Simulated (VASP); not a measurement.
# Pd (Fm-3m) in VASP: vibrations by perturbation theory with PBE

Aim: the vibrations by perturbation theory of Pd with PBE.

All numbers are computed with VASP 6.6.1; they aren't measurements. Logs are shortened: lines on timing, memory, paths and dates and some standing lists are left out, and cuts for length are marked.

### Step 1. The cell of the first run

The structure is cubic, space group Fm-3m (No. 225). The conventional cell has a = 3.940 Å, b = 3.940 Å, c = 3.940 Å, α = 90.00°, β = 90.00°, γ = 90.00°. Within 3.7 Å of Pd (site symmetry m-3m) lie 12 Pd at 2.79 Å.

### Step 2. Vibrations by perturbation theory, PBE, collinear spin

INCAR reads:

```
SYSTEM = Pd
PREC = Accurate
ENCUT = 500
EDIFF = 1E-8
ISMEAR = -1
SIGMA = 0.1
LREAL = .False.
LASPH = .True.
NELM = 200
ALGO = Normal
ISIF = 2
LWAVE = .False.
LCHARG = .False.
ISPIN = 2
MAGMOM = 0.05
LORBIT = 11
LMAXMIX = 4
GGA = PE
NBANDS = 15
IBRION = 8
NSW = 1
GGA_COMPAT = .False.
```

KPOINTS reads:

```
Automatic mesh
0
Gamma
  12 12 12
  0 0 0
```

POSCAR reads:

```
Pd
1.0
    0.0000000000      1.9700000000      1.9700000000
    1.9700000000      0.0000000000      1.9700000000
    1.9700000000      1.9700000000      0.0000000000
Pd
1
Direct
    0.0000000000      0.0000000000      0.0000000000
```

Potentials or basis: VASP PAW PBE potentials, release 64 (Pd).

The run is started by

```bash
$ cat potpaw_PBE.64/Pd/POTCAR > POTCAR
$ mpirun -np 1 vasp_std > vasp.out
```

OUTCAR:

```text
SYSTEM = Pd
   PREC = Accurate
   ENCUT = 500
   EDIFF = 1E-8
   ISMEAR = -1
   LREAL = .False.
   LASPH = .True.
   NELM = 200
   ISIF = 2
   ISPIN = 2
   LORBIT = 11
   GGA = PE
   IBRION = 8
   NSW = 1

 ion  position               nearest neighbor table
   1  0.000  0.000  0.000-

  LATTYP: Found a face centered cubic cell.
 ALAT       =     3.9400000000

  Lattice vectors:

 A1 = (   0.0000000000,   1.9700000000,   1.9700000000)
 A2 = (   1.9700000000,   0.0000000000,   1.9700000000)
 A3 = (   1.9700000000,   1.9700000000,   0.0000000000)

Analysis of symmetry for initial positions (statically):
=====================================================================
 Subroutine PRICEL returns:
 Original cell was already a primitive cell.

 Routine SETGRP: Setting up the symmetry group for a
 face centered cubic supercell.

 Subroutine GETGRP returns: Found 48 space group operations
 (whereof 48 operations were pure point group operations)
 out of a pool of 48 trial point group operations.

The static configuration has the point symmetry O_h .

Analysis of symmetry for dynamics (positions and initial velocities):
=====================================================================
 Subroutine PRICEL returns:
 Original cell was already a primitive cell.

 Routine SETGRP: Setting up the symmetry group for a
 face centered cubic supercell.

 Subroutine GETGRP returns: Found 48 space group operations
 (whereof 48 operations were pure point group operations)
 out of a pool of 48 trial point group operations.

The dynamic configuration has the point symmetry O_h .

Analysis of structural, dynamic, and magnetic symmetry:
=====================================================================
 Subroutine PRICEL returns:
 Original cell was already a primitive cell.

 Routine SETGRP: Setting up the symmetry group for a
 face centered cubic supercell.

 Subroutine GETGRP returns: Found 48 space group operations
 (whereof 48 operations were pure point group operations)
 out of a pool of 48 trial point group operations.
[... 1037 lines left out ...]
  Total        0.0302822      0.0302822      0.0302822     -0.0000000      0.0000000      0.0000000
  in kB        3.1729940      3.1729940      3.1729940     -0.0000000      0.0000000      0.0000000
  external PRESSURE =       3.1729940 kB  Pullay stress =       0.0000000 kB

 VOLUME and BASIS-vectors are now :
 -----------------------------------------------------------------------------
  energy-cutoff  :      500.00
  volume of cell :       15.29
      direct lattice vectors                 reciprocal lattice vectors
     0.000000000  1.970000000  1.970000000    -0.253807107  0.253807107  0.253807107
     1.970000000  0.000000000  1.970000000     0.253807107 -0.253807107  0.253807107
     1.970000000  1.970000000  0.000000000     0.253807107  0.253807107 -0.253807107

 POSITION                                       TOTAL-FORCE (eV/Angst)
 -----------------------------------------------------------------------------------
      0.00000      0.00000      0.00000        -0.000000     -0.000000      0.000000
 -----------------------------------------------------------------------------------
    total drift:                                0.000000      0.000000      0.000000

  FREE ENERGIE OF THE ION-ELECTRON SYSTEM (eV)
  ---------------------------------------------------
  free  energy   TOTEN  =        -5.2574622849 eV

  energy  without entropy=       -5.1919830590  energy(sigma->0) =       -5.22472267

[... ionic steps 2 to 3 ...]

--------------------------------------- Ionic step        4  -------------------------------------------

 Free energy of the ion-electron system (eV)
  ---------------------------------------------------
  ---------------------------------------------------
  free energy    TOTEN  =        -0.23913116 eV

  energy without entropy =       -0.23913116

------------------------ aborting loop because EDIFF is reached ----------------------------------------

 INTERNAL STRAIN TENSOR  FOR ION    1  DIRECTION 1   (eV/Angst):
 -----------------------------------------------------------------------------
     0.00545 -0.00000  0.00000
     0.00000 -0.00123  0.00000
     0.00000  0.00000 -0.00123

 INTERNAL STRAIN TENSOR FOR ION    1 for displacements in x,y,z  (eV/Angst):
          X           Y           Z          XY          YZ          ZX
  --------------------------------------------------------------------------------
  x     0.00000     0.00000     0.00000     0.00000     0.00000     0.00000
  y     0.00000     0.00000     0.00000     0.00000     0.00000     0.00000
  z     0.00000     0.00000     0.00000     0.00000     0.00000     0.00000

 SECOND DERIVATIVES (NOT SYMMETRIZED)
 ------------------------------------
               1X          1Y          1Z
  1X     0.001676    0.000000    0.000000
  1Y     0.000000    0.001676    0.000000
  1Z     0.000000    0.000000    0.001676

 Eigenvectors and eigenvalues of the dynamical matrix
 ----------------------------------------------------

   1 f/i=    0.062044 THz     0.389835 2PiTHz    2.069568 cm-1     0.256594 meV
             X         Y         Z           dx          dy          dz
      0.000000  0.000000  0.000000     1.000000    0.000000    0.000000

   2 f/i=    0.062044 THz     0.389835 2PiTHz    2.069568 cm-1     0.256594 meV
             X         Y         Z           dx          dy          dz
      0.000000  0.000000  0.000000     0.000000    1.000000    0.000000

   3 f/i=    0.062044 THz     0.389835 2PiTHz    2.069568 cm-1     0.256594 meV
             X         Y         Z           dx          dy          dz
      0.000000  0.000000  0.000000     0.000000    0.000000    1.000000

--------------------------------------------------------------------------------------------------------

 ELASTIC MODULI CONTR FROM IONIC RELAXATION (kBar)
 Direction    XX          YY          ZZ          XY          YZ          ZX
 --------------------------------------------------------------------------------
 XX           0.0000      0.0000      0.0000      0.0000      0.0000      0.0000
 YY           0.0000      0.0000      0.0000      0.0000      0.0000      0.0000
 ZZ           0.0000      0.0000      0.0000      0.0000      0.0000      0.0000
 XY           0.0000      0.0000      0.0000      0.0000      0.0000      0.0000
 YZ           0.0000      0.0000      0.0000      0.0000      0.0000      0.0000
 ZX           0.0000      0.0000      0.0000      0.0000      0.0000      0.0000
 --------------------------------------------------------------------------------

 total charge

# of ion       s       p       d       tot
------------------------------------------
    1        0.474   0.442   8.451   9.367

 magnetization (x)

# of ion       s       p       d       tot
------------------------------------------
    1        0.000   0.000   0.000   0.000
```

OSZICAR:

```text
N       E                     dE             d eps       ncg     rms          rms(c)
DAV:   1     0.455462760658E+02    0.45546E+02   -0.43974E+03  4344   0.564E+02
DAV:   2    -0.473780591822E+01   -0.50284E+02   -0.47990E+02  5559   0.156E+02
[... 28 lines left out ...]
RMM:   6    -0.239138763560E+00    0.78300E-04   -0.85295E-07 20377   0.474E-03    0.408E-04
RMM:   7    -0.239133483349E+00    0.52802E-05   -0.13860E-08 21301   0.680E-04    0.257E-04
RMM:   8    -0.239131298525E+00    0.21848E-05   -0.55984E-09 21164   0.274E-04    0.477E-05
RMM:   9    -0.239131124819E+00    0.17371E-06   -0.36313E-09 21990   0.111E-04    0.624E-06
RMM:  10    -0.239131158653E+00   -0.33834E-07   -0.38410E-09 22071   0.734E-05    0.201E-06
RMM:  11    -0.239131159697E+00   -0.10447E-08   -0.63387E-09 21936   0.698E-05    0.709E-07
 Linear response finished
```

stdout:

```text
POSCAR found type information on POSCAR Pd
 POSCAR found :  1 types and       1 ions
 scaLAPACK will be used
 LDA part: xc-table for (Slater+PW92), standard interpolation
 POSCAR, INCAR and KPOINTS ok, starting setup
 FFT: planning ... GRIDC
 FFT: planning ... GRID_SOFT
 FFT: planning ... GRID
 WAVECAR not read
 entering main loop
 Linear response reoptimize wavefunctions to high precision
 Linear response DOF=           1
 Linear response progress:
 first order change of Fermi-energy  -0.31802E-03
 force on displaced ion       1 direction 1 :   0.002   0.000  -0.000
 Linear response finished
```

It took 3.1 min on 1 thread of Intel Xeon (Emerald Rapids), shared host; peak memory 0.24 GiB.

What came out:

```yaml
Net_moment: 0.00 μB per cell
Valence_electrons_inside_the_program's_atomic_spheres: Pd 9.37
```
